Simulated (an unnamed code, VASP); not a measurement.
One calculation of C, two programs

```
C
1.0
     0.00000    2.28443    3.47562
     1.26099    0.00000    3.47562
     1.26099    2.28443    0.00000
C
2
Direct
  0.16670 0.83330 0.16670
  0.83330 0.16670 0.83330
```

Change from the starting cell: volume 10.012 Å^3 an atom, stretch along b over the lengths across it, relative to the relaxed cell 1.0465.

Alike in both runs: task single point; functional PBE; dispersion D3(BJ); k mesh 18 × 18 × 18; occupations gaussian, width 0.03 eV; no spin polarisation.

```csv
,VASP,unnamed code
version,VASP 6.6.1,unnamed code
potentials or method,"VASP PAW PBE potentials, release 64 (C)","scalar-relativistic, plane waves, PAW"
plane-wave cutoff (eV),520,520
valence electrons in the cell,8,8
```

|  | VASP | unnamed code | unnamed code less VASP |
| --- | --- | --- | --- |
| gap on the k mesh at the Fermi level (eV) | 0.05 | 0.05 | 0.000 |
| least direct gap on the mesh (eV) | 0.06 | 0.06 | +0.001 |
| rms of the force components (eV/Å) | 0.005 | 0.002 | -0.0028 |

Atom by atom the forces differ by 0.007 eV/Å (rms over components).

Run times:

- unnamed code: 7 s of wall time on 1 thread of an AMD EPYC 9R45 (Zen 5), started by `dft run input.yaml --threads 1 --pin off --max-ram 2048MiB --backend cpu --events-out ev --progress --plain --runs-dir out`.

Each run was timed once on a shared host, so it is rough. A time includes anything else that the run computed. The unnamed code was a development build.
